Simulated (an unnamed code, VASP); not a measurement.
Y2Si3O in VASP and in the unnamed code

File INCAR:

```
SYSTEM = Y2Si3O
PREC = Accurate
ENCUT = 600
EDIFF = 1E-7
ISMEAR = 0
SIGMA = 0.1
LREAL = .FALSE.
LASPH = .TRUE.
NELM = 60
ALGO = Normal
ISIF = 3
LWAVE = .FALSE.
LCHARG = .FALSE.
GGA = PE
IBRION = 2
NSW = 90
EDIFFG = -0.04
```

File KPOINTS:

```
Automatic mesh
0
G
  6 6 4
  0 0 0
```

Contents of POSCAR:

```
Y2Si3O
1.0
    5.0027795750      0.0000000000      0.0000000000
   -2.5013897875      4.3325342015      0.0000000000
    0.0000000000      0.0000000000      5.2301114570
Y Si O
2 3 1
Direct
    0.3333333333      0.6666666667      0.0000000000
    0.6666666667      0.3333333333      0.0000000000
    0.5000000000      0.0000000000      0.5000000000
    0.0000000000      0.5000000000      0.5000000000
    0.5000000000      0.5000000000      0.5000000000
    0.0000000000      0.0000000000      0.0000000000
```

Input for the unnamed code:

```yaml
crystal:
  lattice:
    - [5.002779575, 0.0, 0.0]
    - [-2.5013897875, 4.3325342015, 0.0]
    - [0.0, 0.0, 5.230111457]
  atoms:
    - { symbol: "Y", position: [0.3333333333, 0.6666666667, 0.0] }
    - { symbol: "Y", position: [0.6666666667, 0.3333333333, 0.0] }
    - { symbol: Si, position: [0.5, 0.0, 0.5] }
    - { symbol: Si, position: [0.0, 0.5, 0.5] }
    - { symbol: Si, position: [0.5, 0.5, 0.5] }
    - { symbol: O, position: [0.0, 0.0, 0.0] }
basis:
  ecutwfc: 420
kpoints:
  mp_grid: { grid: [6, 6, 4] }
hamiltonian:
  xc: pbe
scf:
  occupations: { method: gaussian, width: 0.1 }
  lower_state_search: "off"
output:
  forces: true
  stress: true
  eigenvalues: true
relax:
  adjacent_minimum: "off"
  f_tol: 0.04
  max_steps: 70
  cell: { stress_tol: 0.4 }
```

Change from the starting cell: species swapped into the YbCo3B2 type (P6/mmm, No. 191).

Alike in both runs: task relaxation of cell and atoms; functional PBE; k mesh 6 × 6 × 4; occupations gaussian, width 0.1 eV; no spin polarisation.

```csv
,VASP,unnamed code
version,VASP 6.6.1,unnamed code
potentials or method,"VASP PAW PBE potentials, release 64 (Y_sv, Si, O)","scalar-relativistic, plane waves, PAW"
plane-wave cutoff (eV),600,420
valence electrons in the cell,40,40
```

```tsv
	VASP	unnamed code	unnamed code less VASP
gap on the k mesh at the Fermi level, each at its own relaxed structure (eV)	none	none	-
relaxed volume (Å³/atom)	18.89	18.85	-0.042
relaxed length of the cell vector where the two differ most in proportion (Å)	4.992	4.985	-0.0076
```

A gap of «none» marks a metal or a gap that the smearing closes.

How long it took:

- unnamed code: 11 s of wall time on 1 thread of an Intel Xeon Platinum 8488C (Sapphire Rapids), started by `dft run input.yaml --threads 1 --pin off --max-ram 2560MiB --backend cpu --events-out ev --progress --plain --runs-dir out`.

Each run was timed once on a host shared with other jobs, which can slow it. The unnamed code's time covers its whole relaxation, of 4 steps. The unnamed code was a development build.
